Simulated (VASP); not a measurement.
# NdBeF2 (P6/mmm) in VASP: notebook, part 2 of 2

VASP 6.6.1. Earlier steps stand in the parts before.

## (4) Single point, PBE

This run uses another cell than the first one, of 23.43 Å³/atom.

Contents of INCAR:

```
PREC     = Accurate       # precision mode
ENCUT    = 600            # plane-wave cutoff, eV
EDIFF    = 1E-6           # SCF threshold, eV
ISMEAR   = 0              # smearing method
SIGMA    = 0.1            # smearing width, eV
LREAL    = False          # projectors in reciprocal space
LASPH    = True           # aspherical terms in the spheres
NELM     = 200            # most SCF steps
ALGO     = Normal         # electronic algorithm
ISIF     = 2              # what is computed and relaxed
LWAVE    = False          # write WAVECAR
LCHARG   = False          # write CHGCAR
GGA      = PE             # functional
NBANDS   = 23             # bands
GGA_COMPAT= False        
LMAXMIX  = 6              # l up to which the mixer works
```

Contents of KPOINTS:

```
regular mesh
0
Gamma
  12 12 8
```

Contents of POSCAR:

```
NdBeF2
1.0
    4.1808443051      0.0000000000      0.0000000000
   -2.0904221525      3.6207173775      0.0000000000
    0.0000000000      0.0000000000      6.1917686178
Nd Be F
1 1 2
Direct
    0.0000000000      0.0000000000      0.0000000000
    0.0000000000      0.0000000000      0.5000000000
    0.3333333333      0.6666666667      0.0000000000
    0.6666666667      0.3333333333      0.0000000000
```

Potentials or basis: VASP PAW PBE potentials, release 64 (Nd, Be, F).

Launch:

```console
$ cat potpaw_PBE.64/Nd/POTCAR potpaw_PBE.64/Be/POTCAR potpaw_PBE.64/F/POTCAR > POTCAR
$ mpirun -np 1 vasp_std > vasp.out
```

OUTCAR:

```text
PREC = Accurate
   ENCUT = 600
   EDIFF = 1E-6
   ISMEAR = 0
   LREAL = False
   LASPH = True
   NELM = 200
   ISIF = 2
   GGA = PE

 ion  position               nearest neighbor table
   1  0.000  0.000  0.000-   3 2.41   4 2.41   3 2.41   4 2.41   4 2.41   3 2.41
   2  0.000  0.000  0.500-
   3  0.333  0.667  0.000-   1 2.41   1 2.41   1 2.41
   4  0.667  0.333  0.000-   1 2.41   1 2.41   1 2.41

  LATTYP: Found a hexagonal cell.
 ALAT       =     4.1808443051
 C/A-ratio  =     1.4809852188

  Lattice vectors:

 A1 = (   4.1808443051,   0.0000000000,   0.0000000000)
 A2 = (  -2.0904221525,   3.6207173775,   0.0000000000)
 A3 = (   0.0000000000,   0.0000000000,   6.1917686178)

Analysis of symmetry for initial positions (statically):
=====================================================================
 Subroutine PRICEL returns:
 Original cell was already a primitive cell.

 Routine SETGRP: Setting up the symmetry group for a
 hexagonal supercell.

 Subroutine GETGRP returns: Found 24 space group operations
 (whereof 24 operations were pure point group operations)
 out of a pool of 24 trial point group operations.

The static configuration has the point symmetry D_6h.

Analysis of symmetry for dynamics (positions and initial velocities):
=====================================================================
 Subroutine PRICEL returns:
 Original cell was already a primitive cell.

 Routine SETGRP: Setting up the symmetry group for a
 hexagonal supercell.

 Subroutine GETGRP returns: Found 24 space group operations
 (whereof 24 operations were pure point group operations)
 out of a pool of 24 trial point group operations.

The dynamic configuration has the point symmetry D_6h.

 Subroutine INISYM returns: Found 24 space group operations
 (whereof 24 operations are pure point group operations),
 and found     1 'primitive' translations

[... 115 lines left out ...]
   IALGO  =     38    algorithm
   IMIX   =      4    mixing-type and parameters
     AMIX     =   0.40;   BMIX     =  1.00
     AMIX_MAG =   1.60;   BMIX_MAG =  1.00
  volume/ion in A,a.u.               =      23.43       158.13
  Fermi-wavevector in a.u.,A,eV,Ry     =   1.119844  2.116198 17.062389  1.254050
  Thomas-Fermi vector in A             =   2.256486
   LORBIT       =      0    0 simple, 1 ext, 2 COOP (PROOUT), +10 PAW based schemes
   GGA     = PE    functional components
   LHFCALC =     F    Hartree Fock is set to
   AEXX    =    0.0000 exact exchange contribution
   IVDW    =     0    specifies the selected vdW correction
   LEPSILON=     F    determine dielectric tensor
   LRPA    =     F    only Hartree local field effects (RPA)
 non-spin polarized calculation
 Gauss-broadening in eV      SIGMA  =   0.10
  energy-cutoff  :      600.00
  volume of cell :       93.73
 maximum number of plane-waves:      3168
 NGX is ok and might be reduce to    36
   NGX = 17   NGY = 17   NGZ = 25

 number of electron      30.0000008 magnetization

 Free energy of the ion-electron system (eV)
  ---------------------------------------------------
  ext. energy  EPLUGINS =         0.00000000
  ---------------------------------------------------
  free energy    TOTEN  =       -19.32538987 eV

  energy without entropy =      -19.14470952  energy(sigma->0) =      -19.23504969

 E-fermi :   1.7093     XC(G=0):  -7.9391

 val. band max:        1.7091675308   @ k =   0.2500   0.2500   0.1250
 cond. band min:       1.7111601410   @ k =   0.3333   0.2500   0.1250
 fundamental gap:      0.0019926102
 Fermi energy:         1.7092615856

 k-point     1 :       0.0000    0.0000    0.0000
  band No.  band energies     occupation
      1     -35.5217      2.00000
      2     -23.0451      2.00000
      3     -22.1350      2.00000
      4     -16.7897      2.00000
      5     -16.7623      2.00000
      6     -16.7623      2.00000
[... 613 lines left out ...]
     22       3.2928      0.00000
     23       4.4060      0.00000

 [... further k-points ...]

------------------------ aborting loop because EDIFF is reached ----------------------------------------

  FORCE on cell =-STRESS in cart. coord.  units (eV):
  Direction    XX          YY          ZZ          XY          YZ          ZX
  --------------------------------------------------------------------------------------
  -------------------------------------------------------------------------------------
  Total       -0.2797114     -0.2797114     -0.4736197     -0.0000000      0.0000000     -0.0000000
  in kB       -4.7813155     -4.7813155     -8.0959354     -0.0000000      0.0000000     -0.0000000
  external PRESSURE =      -5.8861888 kB  Pullay stress =       0.0000000 kB

 VOLUME and BASIS-vectors are now :
 -----------------------------------------------------------------------------
  energy-cutoff  :      600.00
  volume of cell :       93.73
      direct lattice vectors                 reciprocal lattice vectors
     4.180844305  0.000000000  0.000000000     0.239186137  0.138094181  0.000000000
    -2.090422152  3.620717378  0.000000000     0.000000000  0.276188362  0.000000000
     0.000000000  0.000000000  6.191768618     0.000000000  0.000000000  0.161504743

 POSITION                                       TOTAL-FORCE (eV/Angst)
 -----------------------------------------------------------------------------------
      0.00000      0.00000      0.00000         0.000000     -0.000000     -0.000000
      0.00000      0.00000      3.09588         0.000000     -0.000000     -0.000000
     -0.00000      2.41381      0.00000        -0.000000      0.000000      0.000000
      2.09042      1.20691      0.00000         0.000000     -0.000000     -0.000000
 -----------------------------------------------------------------------------------
    total drift:                               -0.000000      0.000000      0.000000

  FREE ENERGIE OF THE ION-ELECTRON SYSTEM (eV)
  ---------------------------------------------------
  free  energy   TOTEN  =       -19.3253898711 eV

  energy  without entropy=      -19.1447095184  energy(sigma->0) =      -19.23504969
```

OSZICAR:

```text
N       E                     dE             d eps       ncg     rms          rms(c)
DAV:   1     0.331432009329E+03    0.33143E+03   -0.13632E+04  5182   0.308E+03
DAV:   2     0.367774048575E+02   -0.29465E+03   -0.26039E+03  7675   0.435E+02
DAV:   3    -0.201057667268E+02   -0.56883E+02   -0.55531E+02  7185   0.222E+02
[... 18 lines left out ...]
DAV:  22    -0.193253814411E+02    0.13905E-04   -0.14303E-05  6712   0.342E-02    0.462E-02
DAV:  23    -0.193253851408E+02   -0.36998E-05   -0.34092E-06  4356   0.244E-02    0.259E-02
DAV:  24    -0.193253883397E+02   -0.31988E-05   -0.11890E-06  2648   0.168E-02    0.105E-02
DAV:  25    -0.193253895277E+02   -0.11881E-05   -0.43031E-07  2402   0.156E-02    0.665E-03
DAV:  26    -0.193253898711E+02   -0.34335E-06   -0.46455E-07  2355   0.130E-02
   1 F= -.19325390E+02 E0= -.19235050E+02  d E =-.180680E+00
```

stdout:

```text
POSCAR found type information on POSCAR NdBeF
 POSCAR found :  3 types and       4 ions
 scaLAPACK will be used
 LDA part: xc-table for (Slater+PW92), standard interpolation
 POSCAR, INCAR and KPOINTS ok, starting setup
 FFT: planning ... GRIDC
 FFT: planning ... GRID_SOFT
 FFT: planning ... GRID
 WAVECAR not read
 entering main loop
```

Run time: 5.2 min. Hardware: 1 thread of Intel Xeon Platinum 8488C (Sapphire Rapids), shared host; peak memory 0.44 GiB.

Results:

```
Free energy            : -19.3254 eV
Pressure               : -0.6 GPa
Band gap on the k mesh : zero (bands 15 and 16 overlap by 0.06 eV)
```

Caveat: spin-orbit coupling is left out, which moves the levels of the heavy elements; the run has no spin polarisation; semilocal functionals describe open f shells poorly, which spoils levels, moments and volumes.
